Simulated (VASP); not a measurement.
Runs of VASP 6.6.1 on Ta4Ti. The structure is that of space group Pm-3m (No. 221), or close to it. The cells are those of the table. The cell was generated, and may not be a known phase.

| task | cell | k mesh | cutoff (eV) | gap on the mesh (eV) | pressure (GPa) | relaxed volume (Å³/atom) |
| --- | --- | --- | --- | --- | --- | --- |
| relaxation of cell and atoms | relaxed from a = 4.662 Å, 5 atoms | 8 × 8 × 8 | 600 | none | 0.0 | 20.17 |
| relaxation of cell and atoms | relaxed from a = 4.355 Å, 5 atoms | 4 × 4 × 4 | 600 | none | 0.2 | 20.24 |
| single point | a = 4.652 Å, 5 atoms | 8 × 8 × 8 | 520 | none | 0.2 | - |
| single point | a = 4.355 Å, 5 atoms | 4 × 4 × 4 | 520 | none | (a) | - |
| single point | a = 4.662 Å, 5 atoms | 4 × 4 × 4 | 520 | none | 0.1 | - |

Alike in all rows: level PBE; potentials or basis VASP PAW PBE potentials, release 64 (Ti_sv, Ta_pv); no spin polarisation; smearing gaussian 0.1 eV.

Q: Fill in the values left out.

A: (a) 41.8.

Caveats: some runs use coarse meshes; spin-orbit coupling is left out, which moves the levels of the heavy elements; the volume moved by over 15 % at a fixed basis, so the end points are rough (at least some runs).

A k mesh can miss the band edges, and the runs leave out spin-orbit coupling on Ta.

A gap of «none» marks levels without a gap at the run's occupations.

Wall time of the runs with 5 atoms in the input: PBE single point (3 runs), 86 s to 14 min each; PBE cell relaxation (2 runs), 30 to 35 min each. They ran on one MPI rank of Intel Xeon 8259CL. Launch command: `mpirun -np 1 vasp_std > vasp.out`. Each time covers all that its run computed. The hosts were shared, so the times are rough.
